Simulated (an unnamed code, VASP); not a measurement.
**Two plane-wave programs on Mo**

```
Mo
1.0
     0.00000    1.96796    1.96796
     1.96796    0.00000    1.96796
     1.96796    1.96796    0.00000
Mo
1
Direct
  0.00000 0.00000 0.00000
```

Alike in both runs: task single point; functional LDA; k mesh 15 × 15 × 15; occupations fermi-dirac, width 0.1 eV; no spin polarisation.

```csv
,VASP,unnamed code
version,VASP 6.6.1,unnamed code
potentials or method,"VASP PAW LDA potentials, release 64 (Mo_sv), cutoff 520 eV","plane waves (420 eV) with PAW, scalar-relativistic"
valence electrons in the cell,14,14
```

```tsv
	VASP	unnamed code	unnamed code less VASP
pressure (GPa)	1.6	0.5	-1.11
```

LDA's correlation is that of Perdew and Zunger in VASP and of Perdew and Wang (1992) in the unnamed code.

Time and hardware:

- unnamed code: 0.79 s of wall time on 2 threads of an Arm Neoverse V1.

Each run was timed once on a shared host, so it is rough. A time includes anything else that the run computed. The unnamed code was a development build.
